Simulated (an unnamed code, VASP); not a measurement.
Al3GaN4: VASP beside the unnamed code

The input INCAR:

```
  PREC = Accurate
  ENCUT = 600
  EDIFF = 1E-6
  ISMEAR = 0
  SIGMA = 0.05
  LREAL = False
  LASPH = True
  NELM = 120
  ALGO = Normal
  ISIF = 2
  LWAVE = False
  LCHARG = False
  GGA = PS
  NBANDS = 31
  GGA_COMPAT = False
```

Contents of KPOINTS:

```
Automatic mesh
0
Gamma
  6 8 4
```

File POSCAR:

```
Al3GaN4
1.0
    4.9893868201     -0.0293416922      0.0015078431
   -0.0182104078      3.1375483244      0.0074017601
   -0.0017069175      0.0128308825      5.4893631333
Al Ga N
3 1 4
Direct
    0.5061720026      0.5234715854      0.1614654418
   -0.0340258865      0.4597499865      0.8219524156
    0.0559100757     -0.0059843461      0.3367384081
    0.5169649371      0.0432093775      0.6641204310
    0.1074392579      0.0018571168      0.6767173687
    0.1069991183      0.5082137671      0.1824603830
    0.5985462498      0.4576582963      0.8531386084
    0.6255932451      0.0118242164      0.3034079433
```

Input for the unnamed code:

```yaml
crystal:
  lattice:
    - [4.9893868201, -0.0293416922, 0.0015078431]
    - [-0.0182104078, 3.1375483244, 0.0074017601]
    - [-0.0017069175, 0.0128308825, 5.4893631333]
  atoms:
    - { symbol: Al, position: [0.5061720026, 0.5234715854, 0.1614654418] }
    - { symbol: Al, position: [-0.0340258865, 0.4597499865, 0.8219524156] }
    - { symbol: Al, position: [0.0559100757, -0.0059843461, 0.3367384081] }
    - { symbol: Ga, position: [0.5169649371, 0.0432093775, 0.664120431] }
    - { symbol: "N", position: [0.1074392579, 0.0018571168, 0.6767173687] }
    - { symbol: "N", position: [0.1069991183, 0.5082137671, 0.182460383] }
    - { symbol: "N", position: [0.5985462498, 0.4576582963, 0.8531386084] }
    - { symbol: "N", position: [0.6255932451, 0.0118242164, 0.3034079433] }
basis:
  ecutwfc: 420
kpoints:
  mp_grid: { grid: [6, 8, 4] }
hamiltonian:
  xc: pbesol
scf:
  occupations: { method: gaussian, width: 0.05 }
output:
  forces: true
  stress: true
  eigenvalues: true
```

Change from the starting cell: all atoms moved at random (sigma 0.1 Å a component), cell strained at random (sigma 0.01).

Alike in both runs: task single point; functional PBEsol; k mesh 6 × 8 × 4; occupations gaussian, width 0.05 eV; no spin polarisation.

```csv
,VASP,unnamed code
version,VASP 6.6.1,unnamed code
potentials or method,"VASP PAW PBE potentials, release 64 (Al, Ga_d, N)","scalar-relativistic, plane waves, PAW"
plane-wave cutoff (eV),600,420
valence electrons in the cell,42,42
```

VASP gave:

| Quantity | Value |
| --- | --- |
| gap on the k mesh at the Fermi level (eV) | 2.42 |
| least direct gap on the mesh (eV) | 2.42 |
| pressure (GPa) | 5.3 |
| traceless stress, the component that is largest in VASP (GPa) | 10.41 |
| rms of the force components (eV/Å) | 1.938 |

What did the unnamed code give for the same quantities?

gap on the k mesh at the Fermi level (eV): 2.41; least direct gap on the mesh (eV): 2.41; pressure (GPa): 5.5; traceless stress, the component that is largest in VASP (GPa): 10.47; rms of the force components (eV/Å): 1.949.

VASP's potentials were made for PBE, not for PBEsol. Atom by atom the forces differ by 0.032 eV/Å (rms over components). The functional is the same, so the differences come from potentials, cutoffs and numerics.

Time and hardware:

- unnamed code: 11 s of wall time on 2 threads of an AMD EPYC 7R43 (Zen 3), started by `dft run input.yaml --threads 2 --pin off --max-ram 5120MiB --backend cpu --events-out ev --progress --plain --runs-dir out`.

Each time is that of a single run on a shared host, so it is rough. A run may also have computed things that aren't shown. The unnamed code was a development build.
